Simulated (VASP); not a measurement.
# CsBr: single point with PBE

Crystal: CsBr.

```
Cs Br
1.0
     0.00000    3.63951    3.63951
     3.63951    0.00000    3.63951
     3.63951    3.63951    0.00000
Cs Br
1 1
Direct
  0.00000 0.00000 0.00000
  0.50000 0.50000 0.50000
```

```
Program                : VASP 6.6.1
Task                   : single point
Functional             : PBE
Potentials or basis    : VASP PAW PBE potentials, release 64 (Cs_sv, Br)
Cutoff                 : 500 eV
k mesh                 : 4 × 4 × 4
Occupations            : fermi-dirac, width 0.1 eV
Spin                   : no spin polarisation
Dipole correction      : no
Further INCAR settings : ALGO = Normal; EDIFF = 1e-06; NBANDS = 15
```

- Pressure: 0.6 GPa
- Band gap on the k mesh: 4.37 eV, direct

Levels at points of the mesh, in eV from the valence-band top:
```csv
k point,band 5,band 6,band 7,band 8,band 9,band 10,band 11,band 12
"(0.00, 0.00, 0.00)",-6.11,0.00,0.00,0.00,4.37,6.47,6.47,6.47
"(0.50, 0.00, 0.00)",-6.12,-0.72,-0.36,-0.36,6.75,6.96,8.20,8.20
"(0.50, 0.50, 0.00)",-6.23,-0.11,-0.03,-0.03,5.08,6.72,8.16,8.69
```

Run time: 35 s on 1 thread of Intel Xeon 8259CL, with other jobs on the host, peak memory 0.23 GiB.

Caveat: spin-orbit coupling is left out, which moves the levels of the heavy elements. Expect the measured gap to be larger: semilocal functionals such as PBE lack the derivative discontinuity.
